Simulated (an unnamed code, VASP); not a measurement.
**Ga3O in VASP and in the unnamed code**

```
Ga O
1.0
     4.00473    0.00000    0.00000
     0.00000    4.00473    0.00000
     0.00000    0.00000    4.00473
Ga O
3 1
Cartesian
  0.0000 2.0024 2.0024
  2.0024 0.0000 2.0024
  2.0024 2.0024 0.0000
  0.0000 0.0000 0.0000
```

Alike in both runs: functional PBE; k mesh 12 × 12 × 12; occupations gaussian, width 0.1 eV; no spin polarisation.

The unnamed code relaxed the structure, and its values are those at the end. VASP's run is a single point on that final structure, the one shown.

```csv
,VASP,unnamed code
version,VASP 6.6.1,unnamed code
potentials or method,"VASP PAW PBE potentials, release 64 (Ga_d, O)","scalar-relativistic, plane waves, PAW"
plane-wave cutoff (eV),520,420
valence electrons in the cell,45,45
```

The unnamed code gave:

| Quantity | Value |
| --- | --- |
| gap on the k mesh at the Fermi level (eV) | none |
| pressure (GPa) | 0.0 |

Task: What did VASP give for the same quantities?

Result: gap on the k mesh at the Fermi level (eV): none; pressure (GPa): 0.1.

A gap of «none» marks a metal or a gap that the smearing closes.

Time and hardware:

- unnamed code: 38 s of wall time on 1 thread of an Arm Neoverse V1, started by `dft run input.yaml --threads 1 --pin off --max-ram 2560MiB --backend cpu --events-out ev --progress --plain --runs-dir out`.

Each run was timed once on a shared host, so it is rough. The unnamed code's time covers its whole relaxation, of 4 steps. The unnamed code was a development build.
